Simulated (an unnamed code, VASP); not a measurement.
HfS2: VASP beside the unnamed code

```xyz
9
Lattice="0.0000 6.3428 0.0000 -5.4930 -3.1714 0.0000 0.0000 0.0000 21.0800" Properties=species:S:1:pos:R:3 pbc="T T T"
S    -3.6620    2.1143    7.4073
S    -5.4876   -1.0563    7.4073
S    -1.8291    5.2908    7.4073
S    -1.8289    1.0628   10.2752
S    -3.6562    4.2289   10.2752
S    -5.4937    1.0570   10.2752
Hf   -3.6596    0.0019    8.8450
Hf    0.0024    0.0020    8.8460
Hf   -1.8286    3.1733    8.8298
```

Alike in both runs: task single point; functional PBE; k mesh 6 × 6 × 1; occupations gaussian, width 0.04 eV; no spin polarisation.

```csv
,VASP,unnamed code
version,VASP 6.6.1,unnamed code
potentials or method,"VASP PAW PBE potentials, release 64 (S, Hf_pv), cutoff 400 eV","scalar-relativistic, plane waves, PAW"
valence electrons in the cell,66,114
```

|  | VASP | unnamed code | unnamed code less VASP |
| --- | --- | --- | --- |
| gap on the k mesh at the Fermi level (eV) | 1.38 | 1.36 | -0.013 |
| least direct gap on the mesh (eV) | 1.86 | 1.86 | -0.006 |
| rms of the force components (eV/Å) | 0.015 | 0.044 | +0.0285 |

The functional is the same, so the differences come from potentials, cutoffs and numerics. VASP's potentials hold 66 valence electrons a cell and the unnamed code's 114, so a difference there can come from the potentials and not from the codes. The unnamed code's warnings: structure snapped to symmetry.

Neither program's run includes spin-orbit coupling.

How long it took:

- unnamed code: 15 s of wall time on 4 threads of an Intel Xeon Platinum 8259CL (Skylake/Cascade Lake), started by `dft run input.yaml --threads 4 --pin off --max-ram 10240MiB --backend cpu --events-out ev --progress --plain --runs-dir out`.

Each time is that of a single run on a shared host, so it is rough. A run may also have computed things that aren't shown. The unnamed code was a development build.
